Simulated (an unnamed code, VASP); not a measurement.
**One calculation of GaAs, two programs**

File INCAR:

```
SYSTEM = GaAs
PREC     = Accurate       ! precision mode
ENCUT    = 520            ! plane-wave cutoff, eV
EDIFF    = 1E-7           ! SCF threshold, eV
ISMEAR   = -1             ! smearing method
SIGMA    = 0.02           ! smearing width, eV
LREAL    = .False.        ! projectors in reciprocal space
LASPH    = .True.         ! aspherical terms in the spheres
NELM     = 60             ! most SCF steps
ALGO     = Normal         ! electronic algorithm
ISIF     = 2              ! what is computed and relaxed
LWAVE    = .False.        ! write WAVECAR
LCHARG   = .True.         ! write CHGCAR
GGA      = PE             ! functional
LELF     = .True.         ! ELF
LVHAR    = .True.       
NBANDS   = 16             ! bands
```

File KPOINTS:

```
Automatic mesh
0
Gamma
  8 8 8
  0 0 0
```

Contents of POSCAR:

```
GaAs
1.0
   -0.0794366462      2.8386410021      2.8386410021
    2.8386410021     -0.0794366462      2.8386410021
    2.8386410021      2.8386410021     -0.0794366462
Ga As
1 1
Direct
   -0.0017110501     -0.0017110501     -0.0017110501
    0.2517110501      0.2517110501      0.2517110501
```

Input for the unnamed code:

```yaml
crystal:
  lattice:
    - [-0.0794366462, 2.8386410021, 2.8386410021]
    - [2.8386410021, -0.0794366462, 2.8386410021]
    - [2.8386410021, 2.8386410021, -0.0794366462]
  atoms:
    - { symbol: Ga, position: [-0.0017110501, -0.0017110501, -0.0017110501] }
    - { symbol: As, position: [0.2517110501, 0.2517110501, 0.2517110501] }
kpoints:
  mp_grid: { grid: [8, 8, 8] }
  band_path:
    path:
      - [0.0, 0.0, 0.0]
      - [-0.5, -0.5, 0.0]
      - [-0.375, -0.375, 0.25]
      - [-0.375, 0.0, 0.375]
      - [0.0, 0.0, 0.5]
      - [-0.5, -0.25, 0.25]
      - [-0.018229, 0.0, 0.016927]
    npoints: 1
hamiltonian:
  xc: pbe
scf:
  occupations: { method: fermi_dirac, width: 0.02 }
  n_extra_bands: 4
output:
  forces: true
  stress: true
  eigenvalues: true
```

Change from the starting cell: epitaxial_111 strain +3.0%.

Alike in both runs: task single point; functional PBE; k mesh 8 × 8 × 8; occupations fermi-dirac, width 0.02 eV; no spin polarisation.

|  | VASP | unnamed code |
| --- | --- | --- |
| version | VASP 6.6.1 | unnamed code |
| potentials or method | VASP PAW PBE potentials, release 64 (Ga_d, As) | plane waves, PAW |
| plane-wave cutoff (eV) | 520 | 420 |
| valence electrons in the cell | 18 | 28 |

```tsv
	VASP	unnamed code	unnamed code less VASP
pressure (GPa)	-0.1	-0.2	-0.16
traceless stress, the component that is largest in VASP (GPa)	1.40	1.40	-0.003
rms of the force components (eV/Å)	0.024	0.023	-0.0012
```

Atom by atom the forces differ by 0.001 eV/Å (rms over components). VASP's potentials hold 18 valence electrons a cell and the unnamed code's 28, so a difference there can come from the potentials and not from the codes.

Run times:

- unnamed code: 2.3 s of wall time on 2 threads of an AMD EPYC 7R13 (Zen 3), started by `dft run input.yaml --threads 2 --pin off --max-ram 29491MiB --backend cpu --events-out ev --progress --plain --runs-dir out`.

Each run was timed once on a host shared with other jobs, which can slow it. A run may also have computed things that aren't shown. The unnamed code was a development build. These times show the scale of the cost.
